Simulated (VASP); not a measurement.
# AlP in VASP: further runs

The runs below take AlP through single point, with PBE+D3(BJ).

All numbers are computed with VASP 6.6.1; they aren't measurements. Logs are shortened: lines on timing, memory, paths and dates and some standing lists are left out, and cuts for length are marked.

### Step 1. The cell of the first run

The cell holds a slab with vacuum, 4 atoms: a = 3.927 Å, b = 3.927 Å, c = 17.504 Å, α = 90.00°, β = 90.00°, γ = 120.00°.

### Step 2. Single point, PBE+D3(BJ) (layers slid over each other)

INCAR

```
ALGO = Normal ; DIPOL = 0.5 0.5 0.372
EDIFF = 1E-6 ; ENCUT = 400
GGA = PE ; GGA_COMPAT = F
IDIPOL = 3 ; ISIF = 2
ISMEAR = 0 ; IVDW = 12
LASPH = T ; LCHARG = T
LDIPOL = T ; LELF = T
LREAL = F ; LVACPOTAV = T
LVHAR = T ; LWAVE = F
NBANDS = 16 ; NELM = 120
NELMDL = -8 ; PREC = Accurate
SIGMA = 0.05
```

KPOINTS

```
k-points
0
Gamma
  9 9 1
```

POSCAR

```
AlP
1.0
    3.9268568308      0.0000000000      0.0000000000
   -1.9634284154      3.4007577725      0.0000000000
    0.0000000000      0.0000000000     17.5035491357
Al P
2 2
Direct
    0.3333333333      0.6666666667      0.2570907172
    1.2222222222     -0.2222222222      0.4868598078
    0.6666666667      0.3333333333      0.2571921005
    1.5555555556     -0.5555555556      0.4869611911
```

Potentials or basis: VASP PAW PBE potentials, release 64 (Al, P).

Run with:

```console
$ cat potpaw_PBE.64/Al/POTCAR potpaw_PBE.64/P/POTCAR > POTCAR
$ mpirun -np 1 vasp_std > vasp.out
```

OUTCAR:

```text
EDIFF = 1E-6
   ENCUT = 400
   GGA = PE
   ISIF = 2
   ISMEAR = 0
   IVDW = 12
   LASPH = T
   LREAL = F
   NELM = 120
   NELMDL = -8
   PREC = Accurate
 IVDW          = 12

 ion  position               nearest neighbor table
   1  0.333  0.667  0.257-   3 2.27   3 2.27   3 2.27
   2  0.222  0.778  0.487-   4 2.27   4 2.27   4 2.27
   3  0.667  0.333  0.257-   1 2.27   1 2.27   1 2.27
   4  0.556  0.444  0.487-   2 2.27   2 2.27   2 2.27

  LATTYP: Found a hexagonal cell.
 ALAT       =     3.9268568308
 C/A-ratio  =     4.4573942697

  Lattice vectors:

 A1 = (   3.9268568308,   0.0000000000,   0.0000000000)
 A2 = (  -1.9634284154,   3.4007577725,   0.0000000000)
 A3 = (   0.0000000000,   0.0000000000,  17.5035491357)

Analysis of symmetry for initial positions (statically):
=====================================================================
 Subroutine PRICEL returns:
 Original cell was already a primitive cell.

 Routine SETGRP: Setting up the symmetry group for a
 hexagonal supercell.

 Subroutine GETGRP returns: Found  2 space group operations
 (whereof  2 operations were pure point group operations)
 out of a pool of 24 trial point group operations.

The static configuration has the point symmetry C_1h.

Analysis of symmetry for dynamics (positions and initial velocities):
=====================================================================
 Subroutine PRICEL returns:
 Original cell was already a primitive cell.

 Routine SETGRP: Setting up the symmetry group for a
 hexagonal supercell.

 Subroutine GETGRP returns: Found  2 space group operations
 (whereof  2 operations were pure point group operations)
 out of a pool of 24 trial point group operations.

The dynamic configuration has the point symmetry C_1h.

 Subroutine INISYM returns: Found  2 space group operations
 (whereof  2 operations are pure point group operations),
 and found     1 'primitive' translations

----------------------------------------------------------------------------------------

                                     Primitive cell

  volume of cell :     233.7475

  direct lattice vectors                    reciprocal lattice vectors
     3.926856831  0.000000000  0.000000000     0.254656598  0.147026055  0.000000000
    -1.963428415  3.400757772  0.000000000     0.000000000  0.294052110  0.000000000
     0.000000000  0.000000000 17.503549136     0.000000000  0.000000000  0.057131270

  length of vectors
     3.926856831  3.926856831 17.503549136     0.294052110  0.294052110  0.057131270

  position of ions in fractional coordinates (direct lattice)
     0.333333333  0.666666667  0.257090717
     0.222222222  0.777777778  0.486859808
     0.666666667  0.333333333  0.257192100
     0.555555556  0.444444444  0.486961191

  ion indices of the primitive-cell ions
   primitive index   ion index
                 1           1
                 2           2
                 3           3
                 4           4

----------------------------------------------------------------------------------------

 KPOINTS: k-points

Automatic generation of k-mesh.
 Grid dimensions read from file:
 generate k-points for:    9    9    1

 Generating k-lattice:

  Cartesian coordinates                     Fractional coordinates (reciprocal lattice)
     0.028295178  0.016336228  0.000000000     0.111111111  0.000000000  0.000000000
     0.000000000  0.032672457  0.000000000     0.000000000  0.111111111  0.000000000
     0.000000000  0.000000000  0.057131270     0.000000000  0.000000000  1.000000000

  Length of vectors
     0.032672457  0.032672457  0.057131270

  Shift w.r.t. Gamma in fractional coordinates (k-lattice)
     0.000000000  0.000000000  0.000000000

 Subroutine IBZKPT returns following result:
 ===========================================

 Found     25 irreducible k-points:

 Following reciprocal coordinates:
            Coordinates               Weight
  0.000000  0.000000  0.000000      1.000000
  0.111111  0.000000  0.000000      4.000000
 -0.111111  0.111111  0.000000      2.000000
  0.222222 -0.000000  0.000000      4.000000
 -0.222222  0.222222  0.000000      2.000000
  0.333333  0.000000  0.000000      4.000000
[... 16 lines left out ...]
 -0.222222 -0.444444  0.000000      4.000000
  0.444444  0.333333  0.000000      4.000000
   k-points           NKPTS =     25   k-points in BZ     NKDIM =     25   number of bands    NBANDS=     16
   number of dos      NEDOS =    301   number of ions     NIONS =      4
   total plane-waves  NPLWV =  94080
   dimension x,y,z NGX =    28 NGY =   28 NGZ =  120
   dimension x,y,z NGXF=    56 NGYF=   56 NGZF=  240
   ions per type =               2   2
   NGX,Y,Z   is equivalent  to a cutoff of  11.85, 11.85, 11.40 a.u.
   NGXF,Y,Z  is equivalent  to a cutoff of  23.71, 23.71, 22.79 a.u.
 SYSTEM =  unknown system
   PREC   = accura    normal or accurate (medium, high low for compatibility)
   ISTART =      0    job   : 0-new  1-cont  2-samecut
   ICHARG =      2    charge: 1-file 2-atom 10-const
   ISPIN  =      1    spin polarized calculation?
   LNONCOLLINEAR =      F non collinear calculations
   LSORBIT =      F    spin-orbit coupling
   LASPH  =      T    aspherical Exc in radial PAW
   ENCUT  =  400.0 eV  29.40 Ry    5.42 a.u.   6.40  6.40 28.54*2*pi/ulx,y,z
   NELM   =    120;   NELMIN=  2; NELMDL= -8     # of ELM steps
   EDIFF  = 0.1E-05   stopping-criterion for ELM
   LREAL  =      F    real-space projection
   EDIFFG = 0.1E-04   stopping-criterion for IOM
   NSW    =      0    number of steps for IOM
   IBRION =     -1    ionic relax: 0-MD 1-quasi-New 2-CG
   NFREE  =      0    steps in history (QN), initial steepest desc. (CG)
   ISIF   =      2    stress and relaxation
   ISYM   =      2    0-nonsym 1-usesym 2-fastsym
   POTIM  = 0.5000    time-step for ionic-motion
   TEBEG  =    0.0;   TEEND  =   0.0 temperature during run
   PSTRESS=    0.0 pullay stress
   NELECT =      16.0000    total number of electrons
   NUPDOWN=      -1.0000    fix difference up-down
   EMIN   =  10.00;   EMAX   =-10.00  energy-range for DOS
   EFERMI =   0.00;   METHOD = LEGACY
   ISMEAR =     0;   SIGMA  =   0.05  broadening in eV -4-tet -1-fermi 0-gaus
   EFERMI_NEDOS =   21; number of points for ismear=-14 and -15
   IALGO  =     38    algorithm
   IMIX   =      4    mixing-type and parameters
     AMIX     =   0.40;   BMIX     =  1.00
     AMIX_MAG =   1.60;   BMIX_MAG =  1.00
  volume/ion in A,a.u.               =      58.44       394.35
  Fermi-wavevector in a.u.,A,eV,Ry     =   0.669678  1.265507  6.101781  0.448468
  Thomas-Fermi vector in A             =   1.744965
   LORBIT       =      0    0 simple, 1 ext, 2 COOP (PROOUT), +10 PAW based schemes
   GGA     = PE    functional components
   LHFCALC =     F    Hartree Fock is set to
   AEXX    =    0.0000 exact exchange contribution
   IVDW    =    12    specifies the selected vdW correction
   LEPSILON=     F    determine dielectric tensor
   LRPA    =     F    only Hartree local field effects (RPA)
 non-spin polarized calculation
 Gauss-broadening in eV      SIGMA  =   0.05
  energy-cutoff  :      400.00
  volume of cell :      233.75
 maximum number of plane-waves:      4285
 NGX is ok and might be reduce to    28
   NGX = 13   NGY = 13   NGZ = 57

 number of electron      16.0000000 magnetization

 dipolmoment           0.000000      0.000000     -0.002431 electrons x Angstroem

 Free energy of the ion-electron system (eV)
  ---------------------------------------------------
  ext. energy  EPLUGINS =         0.00000000
  ---------------------------------------------------
  free energy    TOTEN  =       -18.60752819 eV

  energy without entropy =      -18.60752819  energy(sigma->0) =      -18.60752819

 E-fermi :  -1.3063     XC(G=0):  -4.1758

 val. band max:       -1.5566885436   @ k =   0.3333   0.3333   0.0000
 cond. band min:       0.1071054206   @ k =   0.4444   0.1111   0.0000
 fundamental gap:      1.6637939642
 Fermi energy:        -1.3063158651

 k-point     1 :       0.0000    0.0000    0.0000
  band No.  band energies     occupation
      1     -12.5814      2.00000
      2     -12.4221      2.00000
      3      -4.3690      2.00000
      4      -3.2170      2.00000
      5      -2.8606      2.00000
      6      -2.8455      2.00000
[... 8 lines left out ...]
     15       2.7594      0.00000
     16       3.0810      0.00000

 k-point     2 :       0.1111    0.0000    0.0000
  band No.  band energies     occupation
      1     -12.4696      2.00000
      2     -12.3123      2.00000
      3      -4.2504      2.00000
      4      -3.6447      2.00000
      5      -3.5424      2.00000
      6      -3.0910      2.00000
[... 8 lines left out ...]
     15       3.1522      0.00000
     16       3.2503      0.00000

 k-point     3 :      -0.1111    0.1111    0.0000
  band No.  band energies     occupation
      1     -12.4695      2.00000
      2     -12.3124      2.00000
      3      -4.2502      2.00000
      4      -3.6470      2.00000
      5      -3.5369      2.00000
      6      -3.0849      2.00000
[... 8 lines left out ...]
     15       3.1874      0.00000
     16       3.2219      0.00000

 k-point     4 :       0.2222   -0.0000    0.0000
  band No.  band energies     occupation
      1     -12.1521      2.00000
      2     -12.0011      2.00000
      3      -5.0555      2.00000
      4      -4.8935      2.00000
      5      -3.8599      2.00000
      6      -3.3449      2.00000
[... 8 lines left out ...]
     15       4.0989      0.00000
     16       4.2088      0.00000
[... 324 lines left out ...]
 k-point    22 :       0.3333    0.2222    0.0000
  band No.  band energies     occupation
      1     -11.1429      2.00000
      2     -11.0268      2.00000
      3      -7.0292      2.00000
      4      -6.8353      2.00000
      5      -5.0654      2.00000
      6      -4.9364      2.00000
[... 8 lines left out ...]
     15       4.5784      0.00000
     16       5.1281      0.00000

 k-point    23 :      -0.2222   -0.4444    0.0000
  band No.  band energies     occupation
      1     -11.1415      2.00000
      2     -11.0286      2.00000
      3      -7.0287      2.00000
      4      -6.8333      2.00000
      5      -5.0706      2.00000
      6      -4.9332      2.00000
[... 8 lines left out ...]
     15       4.6324      0.00000
     16       5.1624      0.00000

 k-point    24 :       0.4444    0.3333    0.0000
  band No.  band energies     occupation
      1     -11.1387      2.00000
      2     -11.0322      2.00000
      3      -7.0209      2.00000
      4      -6.8388      2.00000
      5      -5.0745      2.00000
      6      -4.9303      2.00000
[... 8 lines left out ...]
     15       4.6791      0.00000
     16       5.0388      0.00000

 [... further k-points ...]

------------------------ aborting loop because EDIFF is reached ----------------------------------------

 Edisp (eV)   -0.68382

 E8    (eV) :    -0.2909

  FORCE on cell =-STRESS in cart. coord.  units (eV):
  Direction    XX          YY          ZZ          XY          YZ          ZX
  --------------------------------------------------------------------------------------
  -------------------------------------------------------------------------------------
  Total      -0.26077    -0.31651     0.12813    -0.04828     0.22698    -0.39314
  in kB      -1.78737    -2.16947     0.87822    -0.33091     1.55579    -2.69471
  external pressure =       -1.03 kB  Pullay stress =        0.00 kB

 VOLUME and BASIS-vectors are now :
 -----------------------------------------------------------------------------
  energy-cutoff  :      400.00
  volume of cell :      233.75
      direct lattice vectors                 reciprocal lattice vectors
     3.926856831  0.000000000  0.000000000     0.254656598  0.147026055  0.000000000
    -1.963428415  3.400757772  0.000000000     0.000000000  0.294052110  0.000000000
     0.000000000  0.000000000 17.503549136     0.000000000  0.000000000  0.057131270

 POSITION                                       TOTAL-FORCE (eV/Angst)
 -----------------------------------------------------------------------------------
     -0.00000      2.26717      4.50000        -0.001988      0.001148      0.016988
     -0.65448      2.64503      8.52177         0.027180     -0.015692     -0.008777
      1.96343      1.13359      4.50177         0.099723     -0.057575     -0.053941
      1.30895      1.51145      8.52355        -0.124915      0.072120      0.045730
 -----------------------------------------------------------------------------------
    total drift:                               -0.000068      0.000039     -0.000235

  FREE ENERGIE OF THE ION-ELECTRON SYSTEM (eV)
  ---------------------------------------------------
  free  energy   TOTEN  =       -19.2913490959 eV

  energy  without entropy=      -19.2913490959  energy(sigma->0) =      -19.29134910

 vacuum level on the upper side and lower side of the slab         3.500         3.533
```

Run time: 2.2 min. Hardware: 1 thread of Intel Xeon 8481C, shared host; peak memory 0.31 GiB.

Results:

| Property | Result |
| --- | --- |
| Free energy | -19.2913 eV |
| Largest force | 0.151 eV/Å |
| Band gap on the k mesh | 1.66 eV (least direct gap 1.69 eV) |
| Dispersion energy per atom | -0.171 eV |

Forces on the atoms (eV/Å):
```
Al  -0.002  0.001  0.017
Al   0.027 -0.016 -0.009
P    0.100 -0.058 -0.054
P   -0.125  0.072  0.046
```

Caveat: the cell differs from its parent crystal (layers slid over each other).

### Step 3. Single point, PBE+D3(BJ) (layers slid over each other)

INCAR

```
SYSTEM = AlP
PREC = Accurate ; ENCUT = 400
EDIFF = 1E-6 ; ISMEAR = 0
SIGMA = 0.05 ; LREAL = .FALSE.
LASPH = .TRUE. ; NELM = 120
ALGO = Normal ; ISIF = 2
LWAVE = .FALSE. ; LCHARG = .FALSE.
LDIPOL = .TRUE. ; IDIPOL = 3
DIPOL = 0.5 0.5 0.372 ; GGA = PE
IVDW = 12 ; NBANDS = 16
GGA_COMPAT = .FALSE. ; NELMDL = -8
```

KPOINTS

```
Automatic mesh
0
G
  9 9 1
  0 0 0
```

POSCAR

```
AlP
1.0
    3.9268568308      0.0000000000      0.0000000000
   -1.9634284154      3.4007577725      0.0000000000
    0.0000000000      0.0000000000     17.5035491357
Al P
2 2
Direct
    0.3333333333      0.6666666667      0.2570907172
    0.8888888889      0.1111111111      0.4868598078
    0.6666666667      0.3333333333      0.2571921005
    1.2222222222     -0.2222222222      0.4869611911
```

Potentials or basis: VASP PAW PBE potentials, release 64 (Al, P).

Run with:

```console
$ cat potpaw_PBE.64/Al/POTCAR potpaw_PBE.64/P/POTCAR > POTCAR
$ mpirun -np 1 vasp_std > vasp.out
```

Run time: 2.5 min. Hardware: 1 thread of Intel Xeon (Emerald Rapids), shared host; peak memory 0.3 GiB.

The run converged. Its results:

- Free energy: -19.3885 eV
- Largest force: 0.156 eV/Å
- Band gap on the k mesh: 2.01 eV (least direct gap 2.03 eV)
- Dispersion energy per atom: -0.171 eV

Forces in eV/Å, atoms in the order of the input:
```
Al  -0.026  0.015  0.153
Al  -0.034  0.020 -0.122
P    0.012 -0.007  0.011
P    0.049 -0.028 -0.041
```

Levels at points of the mesh, in eV from the valence-band top:
| k point | band 5 | band 6 | band 7 | band 8 | band 9 | band 10 | band 11 | band 12 |
| --- | --- | --- | --- | --- | --- | --- | --- | --- |
| (0.00, 0.00, 0.00) | -1.13 | -1.13 | -0.99 | -0.97 | 2.13 | 2.55 | 4.35 | 4.35 |

Caveat: the cell differs from its parent crystal (layers slid over each other).

(Continued in part 2 of 2.)
